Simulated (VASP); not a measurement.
# C (R-3m) in VASP: a series of runs

The runs below take C through single point, with PBEsol.

Everything below comes from runs of VASP 6.6.1. Logs are shortened: lines on timing, memory, paths and dates and some standing lists are left out, and cuts for length are marked.

## Step 1: The cell of the first run

It takes space group R-3m (No. 166, trigonal). The conventional cell has a = 2.406 Å, b = 2.406 Å, c = 9.836 Å, α = 90.00°, β = 90.00°, γ = 120.00°. Within 1.9 Å of C (site symmetry 3m) lie 3 C at 1.39 Å.

## Step 2: Single point, PBEsol

Input file INCAR:

```
SYSTEM = C
PREC = Accurate
ENCUT = 600
EDIFF = 1E-6
ISMEAR = -1
SIGMA = 0.15
LREAL = .FALSE.
LASPH = .TRUE.
NELM = 120
ALGO = Normal
ISIF = 2
LWAVE = .FALSE.
LCHARG = .FALSE.
GGA = PS
NBANDS = 11
GGA_COMPAT = .FALSE.
```

Input file KPOINTS:

```
Automatic mesh
0
G
  14 14 14
  0 0 0
```

Input file POSCAR:

```
C
1.0
    1.2029601495      0.6945294898      3.2786854813
   -1.2029601495      0.6945294898      3.2786854813
    0.0000000000     -1.3890580001      3.2786854813
C
2
Direct
    0.8360000000      0.8360000000      0.8360000000
    0.1640000000      0.1640000000      0.1640000000
```

Potentials or basis: VASP PAW PBE potentials, release 64 (C).

Launch:

```console
cat potpaw_PBE.64/C/POTCAR > POTCAR
mpirun -np 1 vasp_std > vasp.out
```

OUTCAR:

```text
SYSTEM = C
   PREC = Accurate
   ENCUT = 600
   EDIFF = 1E-6
   ISMEAR = -1
   LREAL = .FALSE.
   LASPH = .TRUE.
   NELM = 120
   ISIF = 2
   GGA = PS

 ion  position               nearest neighbor table
   1  0.836  0.836  0.836-   2 1.39   2 1.39   2 1.39
   2  0.164  0.164  0.164-   1 1.39   1 1.39   1 1.39

  LATTYP: Found a trigonal (rhomboedric) cell.
 ALAT       =     3.5607952509
 COS(alpha) =     0.7717354484

  Lattice vectors:

 A1 = (   1.2029601495,   0.6945294898,   3.2786854813)
 A2 = (  -1.2029601495,   0.6945294898,   3.2786854813)
 A3 = (   0.0000000000,  -1.3890580001,   3.2786854813)

Analysis of symmetry for initial positions (statically):
=====================================================================
 Subroutine PRICEL returns:
 Original cell was already a primitive cell.

 Routine SETGRP: Setting up the symmetry group for a
 trigonal (rhombohedral) supercell.

 Subroutine GETGRP returns: Found 12 space group operations
 (whereof 12 operations were pure point group operations)
 out of a pool of 12 trial point group operations.

The static configuration has the point symmetry D_3d.

Analysis of symmetry for dynamics (positions and initial velocities):
=====================================================================
 Subroutine PRICEL returns:
 Original cell was already a primitive cell.

 Routine SETGRP: Setting up the symmetry group for a
 trigonal (rhombohedral) supercell.

 Subroutine GETGRP returns: Found 12 space group operations
 (whereof 12 operations were pure point group operations)
 out of a pool of 12 trial point group operations.

The dynamic configuration has the point symmetry D_3d.

 Subroutine INISYM returns: Found 12 space group operations
 (whereof 12 operations are pure point group operations),
 and found     1 'primitive' translations

----------------------------------------------------------------------------------------

                                     Primitive cell

  volume of cell :      16.4359

  direct lattice vectors                    reciprocal lattice vectors
     1.202960149  0.694529490  3.278685481     0.415641366  0.239970725  0.101666737
    -1.202960149  0.694529490  3.278685481    -0.415641366  0.239970725  0.101666737
     0.000000000 -1.389058000  3.278685481     0.000000000 -0.479941449  0.101666809

  length of vectors
     3.560795251  3.560795251  3.560794941     0.490591296  0.490591296  0.490591413

  position of ions in fractional coordinates (direct lattice)
     0.836000000  0.836000000  0.836000000
     0.164000000  0.164000000  0.164000000

  ion indices of the primitive-cell ions
   primitive index   ion index
                 1           1
                 2           2

----------------------------------------------------------------------------------------

 KPOINTS: Automatic mesh

Automatic generation of k-mesh.
 Grid dimensions read from file:
 generate k-points for:   14   14   14

 Generating k-lattice:

  Cartesian coordinates                     Fractional coordinates (reciprocal lattice)
     0.029688669  0.017140766  0.007261910     0.071428571 -0.000000000 -0.000000000
    -0.029688669  0.017140766  0.007261910    -0.000000000  0.071428571 -0.000000000
     0.000000000 -0.034281532  0.007261915    -0.000000000 -0.000000000  0.071428571

  Length of vectors
     0.035042235  0.035042235  0.035042244

  Shift w.r.t. Gamma in fractional coordinates (k-lattice)
     0.000000000  0.000000000  0.000000000

 Subroutine IBZKPT returns following result:
 ===========================================

 Found    288 irreducible k-points:

 Following reciprocal coordinates:
            Coordinates               Weight
  0.000000  0.000000  0.000000      1.000000
  0.071429  0.000000 -0.000000      6.000000
  0.142857  0.000000  0.000000      6.000000
  0.214286 -0.000000  0.000000      6.000000
  0.285714 -0.000000  0.000000      6.000000
  0.357143  0.000000  0.000000      6.000000
[... 16 lines left out ...]
  0.214286  0.142857  0.000000     12.000000
  0.285714  0.142857  0.000000     12.000000
 [... further k-points ...]
   k-points           NKPTS =    288   k-points in BZ     NKDIM =    288   number of bands    NBANDS=     11
   number of dos      NEDOS =    301   number of ions     NIONS =      2
   total plane-waves  NPLWV =  21952
   dimension x,y,z NGX =    28 NGY =   28 NGZ =   28
   dimension x,y,z NGXF=    56 NGYF=   56 NGZF=   56
   ions per type =               2
   NGX,Y,Z   is equivalent  to a cutoff of  13.07, 13.07, 13.07 a.u.
   NGXF,Y,Z  is equivalent  to a cutoff of  26.15, 26.15, 26.15 a.u.
 SYSTEM =  C
   PREC   = accura    normal or accurate (medium, high low for compatibility)
   ISTART =      0    job   : 0-new  1-cont  2-samecut
   ICHARG =      2    charge: 1-file 2-atom 10-const
   ISPIN  =      1    spin polarized calculation?
   LNONCOLLINEAR =      F non collinear calculations
   LSORBIT =      F    spin-orbit coupling
   LASPH  =      T    aspherical Exc in radial PAW
   ENCUT  =  600.0 eV  44.10 Ry    6.64 a.u.   7.11  7.11  7.11*2*pi/ulx,y,z
   NELM   =    120;   NELMIN=  2; NELMDL= -5     # of ELM steps
   EDIFF  = 0.1E-05   stopping-criterion for ELM
   LREAL  =      F    real-space projection
   EDIFFG = 0.1E-04   stopping-criterion for IOM
   NSW    =      0    number of steps for IOM
   IBRION =     -1    ionic relax: 0-MD 1-quasi-New 2-CG
   NFREE  =      0    steps in history (QN), initial steepest desc. (CG)
   ISIF   =      2    stress and relaxation
   ISYM   =      2    0-nonsym 1-usesym 2-fastsym
   POTIM  = 0.5000    time-step for ionic-motion
   TEBEG  =    0.0;   TEEND  =   0.0 temperature during run
   PSTRESS=    0.0 pullay stress
   NELECT =       8.0000    total number of electrons
   NUPDOWN=      -1.0000    fix difference up-down
   EMIN   =  10.00;   EMAX   =-10.00  energy-range for DOS
   EFERMI =   0.00;   METHOD = LEGACY
   ISMEAR =    -1;   SIGMA  =   0.15  broadening in eV -4-tet -1-fermi 0-gaus
   EFERMI_NEDOS =   21; number of points for ismear=-14 and -15
   IALGO  =     38    algorithm
   IMIX   =      4    mixing-type and parameters
     AMIX     =   0.40;   BMIX     =  1.00
     AMIX_MAG =   1.60;   BMIX_MAG =  1.00
  volume/ion in A,a.u.               =       8.22        55.46
  Fermi-wavevector in a.u.,A,eV,Ry     =   1.287777  2.433545 22.563480  1.658369
  Thomas-Fermi vector in A             =   2.419771
   LORBIT       =      0    0 simple, 1 ext, 2 COOP (PROOUT), +10 PAW based schemes
   GGA     = PS    functional components
   LHFCALC =     F    Hartree Fock is set to
   AEXX    =    0.0000 exact exchange contribution
   IVDW    =     0    specifies the selected vdW correction
   LEPSILON=     F    determine dielectric tensor
   LRPA    =     F    only Hartree local field effects (RPA)
 non-spin polarized calculation
  energy-cutoff  :      600.00
  volume of cell :       16.44
 maximum number of plane-waves:       560
   NGX = 15   NGY = 15   NGZ = 15

 number of electron       8.0000000 magnetization

 Free energy of the ion-electron system (eV)
  ---------------------------------------------------
  ext. energy  EPLUGINS =         0.00000000
  ---------------------------------------------------
  free energy    TOTEN  =       -19.19220909 eV

  energy without entropy =      -19.19039350  energy(sigma->0) =      -19.19130129

 E-fermi :   5.3018     XC(G=0): -10.8615

 val. band max:        5.0408448207   @ k =  -0.1429   0.5000   0.1429
 cond. band min:       5.5911022334   @ k =  -0.1429   0.5000   0.1429
 fundamental gap:      0.5502574127
 Fermi energy:         5.3017773366

 k-point     1 :       0.0000    0.0000    0.0000
  band No.  band energies     occupation
      1     -14.9718      2.00000
      2      -1.6916      2.00000
      3       2.3581      2.00000
      4       2.3581      2.00000
      5       9.1317      0.00000
      6      14.0896      0.00000
      7      14.0896      0.00000
      8      17.5589      0.00000
      9      19.7224      0.00000
     10      28.6637      0.00000
     11      31.9691      0.00000

 k-point     2 :       0.0714    0.0000   -0.0000
  band No.  band energies     occupation
      1     -14.8426      2.00000
      2      -1.5607      2.00000
      3       1.8591      2.00000
      4       2.0838      2.00000
      5       9.3115      0.00000
      6      14.1644      0.00000
      7      14.6434      0.00000
      8      17.0905      0.00000
      9      19.9157      0.00000
     10      29.0942      0.00000
     11      30.8258      0.00000

 k-point     3 :       0.1429    0.0000    0.0000
  band No.  band energies     occupation
      1     -14.4561      2.00000
      2      -1.1706      2.00000
      3       0.5471      2.00000
      4       1.4066      2.00000
      5       9.8458      0.00000
      6      14.2343      0.00000
      7      15.8399      0.00000
      8      16.1477      0.00000
      9      20.5146      0.00000
     10      28.4273      0.00000
     11      30.2056      0.00000

 k-point     4 :       0.2143   -0.0000    0.0000
  band No.  band energies     occupation
      1     -13.8161      2.00000
      2      -1.2498      2.00000
      3      -0.5044      2.00000
      4       0.5918      2.00000
      5      10.6874      0.00000
      6      13.9223      0.00000
      7      14.3628      0.00000
      8      18.2975      0.00000
      9      21.3780      0.00000
     10      26.3385      0.00000
     11      28.8307      0.00000

 k-point     5 :       0.2857   -0.0000    0.0000
  band No.  band energies     occupation
      1     -12.9288      2.00000
      2      -3.2053      2.00000
      3      -0.1663      2.00000
      4       0.3747      2.00000
      5      11.2121      0.00000
      6      12.7623      0.00000
      7      14.0525      0.00000
      8      20.8048      0.00000
      9      21.8643      0.00000
     10      25.1196      0.00000
     11      27.5700      0.00000
[... 211 lines left out ...]
 k-point    21 :      -0.0714    0.0714    0.0000
  band No.  band energies     occupation
      1     -14.5902      2.00000
      2      -1.2540      2.00000
      3       1.0322      2.00000
      4       1.5312      2.00000
      5       9.5794      0.00000
      6      14.3789      0.00000
      7      15.4932      0.00000
      8      16.2244      0.00000
      9      20.3568      0.00000
     10      28.6367      0.00000
     11      29.8692      0.00000

 k-point    22 :       0.1429    0.1429    0.0000
  band No.  band energies     occupation
      1     -14.4351      2.00000
      2      -1.3442      2.00000
      3       0.5667      2.00000
      4       1.3900      2.00000
      5      10.1986      0.00000
      6      14.1942      0.00000
      7      15.7792      0.00000
      8      16.1506      0.00000
      9      20.5601      0.00000
     10      28.0259      0.00000
     11      30.2152      0.00000

 k-point    23 :       0.2143    0.1429    0.0000
  band No.  band energies     occupation
      1     -14.0412      2.00000
      2      -1.0370      2.00000
      3      -0.3678      2.00000
      4       0.6499      2.00000
      5      10.8808      0.00000
      6      14.3785      0.00000
      7      14.8513      0.00000
      8      16.9549      0.00000
      9      21.3354      0.00000
     10      26.1815      0.00000
     11      30.9053      0.00000

 k-point    24 :       0.2857    0.1429    0.0000
  band No.  band energies     occupation
      1     -13.3969      2.00000
      2      -1.6060      2.00000
      3      -0.5026      2.00000
      4      -0.4206      2.00000
      5      11.7606      0.00000
      6      13.2722      0.00000
      7      15.4614      0.00000
      8      17.5217      0.00000
      9      22.4239      0.00000
     10      24.3438      0.00000
     11      30.3755      0.00000

 [... further k-points ...]

------------------------ aborting loop because EDIFF is reached ----------------------------------------

  FORCE on cell =-STRESS in cart. coord.  units (eV):
  Direction    XX          YY          ZZ          XY          YZ          ZX
  --------------------------------------------------------------------------------------
  -------------------------------------------------------------------------------------
  Total        3.1979936      3.1979918      0.1234440      0.0000000      0.0000000     -0.0000000
  in kB      311.7420908    311.7419088     12.0333833      0.0000000      0.0000012     -0.0000000
  external PRESSURE =     211.8391276 kB  Pullay stress =       0.0000000 kB

 VOLUME and BASIS-vectors are now :
 -----------------------------------------------------------------------------
  energy-cutoff  :      600.00
  volume of cell :       16.44
      direct lattice vectors                 reciprocal lattice vectors
     1.202960149  0.694529490  3.278685481     0.415641366  0.239970725  0.101666737
    -1.202960149  0.694529490  3.278685481    -0.415641366  0.239970725  0.101666737
     0.000000000 -1.389058000  3.278685481     0.000000000 -0.479941449  0.101666809

 POSITION                                       TOTAL-FORCE (eV/Angst)
 -----------------------------------------------------------------------------------
      0.00000      0.00000      8.22294         0.000000     -0.000000     -0.829950
      0.00000      0.00000      1.61311         0.000000      0.000000      0.829950
 -----------------------------------------------------------------------------------
    total drift:                                0.000000     -0.000000      0.000000

  FREE ENERGIE OF THE ION-ELECTRON SYSTEM (eV)
  ---------------------------------------------------
  free  energy   TOTEN  =       -19.1922090904 eV

  energy  without entropy=      -19.1903934995  energy(sigma->0) =      -19.19130129
```

Run time: 99 s. Hardware: 1 thread of Intel Xeon Platinum 8259CL at 2.50GHz (Skylake/Cascade Lake), shared host; peak memory 0.18 GiB.

What came out:

```yaml
Free_energy: -19.1922 eV
Pressure: 21.2 GPa
Largest_force: 0.830 eV/Å
```

Forces in eV/Å, atoms in the order of the input:
```
C    0.000  0.000 -0.830
C    0.000  0.000  0.830
```

Stress tensor (GPa, compression positive):
```
31.17  0.00  0.00
 0.00 31.17  0.00
 0.00  0.00  1.20
```

Caveat: the stress differs along the axes, from 1 to 31 GPa; this functional lacks dispersion, which binds layers or chains, so the pressure and a relaxed spacing across them are unreliable; the PAW data sets were made with another functional, which shifts forces and pressure a little.

## Step 3: Single point, PBEsol

This run uses another cell than the first one, of 8.48 Å³/atom.

Input file INCAR:

```
ALGO = Normal ; EDIFF = 1E-6
ENCUT = 600 ; GGA = PS
GGA_COMPAT = F ; ISIF = 2
ISMEAR = -1 ; LASPH = T
LCHARG = F ; LREAL = F
LWAVE = F ; NBANDS = 11
NELM = 120 ; PREC = Accurate
SIGMA = 0.15
```

Input file KPOINTS:

```
k-points
0
Gamma
  14 14 14
```

Input file POSCAR:

```
C
1.0
    1.2156238185      0.7018408639      3.3132004965
   -1.2156238185      0.7018408639      3.3132004965
    0.0000000000     -1.4036807378      3.3132004965
C
2
Direct
    0.8360000000      0.8360000000      0.8360000000
    0.1640000000      0.1640000000      0.1640000000
```

Potentials or basis: VASP PAW PBE potentials, release 64 (C).

Launch:

```console
cat potpaw_PBE.64/C/POTCAR > POTCAR
mpirun -np 1 vasp_std > vasp.out
```

Run time: 2.3 min. Hardware: 1 thread of Intel Xeon Platinum 8259CL at 2.50GHz (Skylake/Cascade Lake), shared host; peak memory 0.19 GiB.

It converged, with:

```
Free energy   : -19.2457 eV
Pressure      : 10.6 GPa
Largest force : 0.851 eV/Å
```

Forces in eV/Å, atoms in the order of the input:
```
C    0.000  0.000 -0.851
C    0.000  0.000  0.851
```

Stress tensor (GPa, compression positive):
```
15.52  0.00  0.00
 0.00 15.52  0.00
 0.00  0.00  0.86
```

Caveat: the stress differs along the axes, from 1 to 16 GPa; this functional lacks dispersion, which binds layers or chains, so the pressure and a relaxed spacing across them are unreliable; the PAW data sets were made with another functional, which shifts forces and pressure a little.

(Continued in part 2 of 2.)
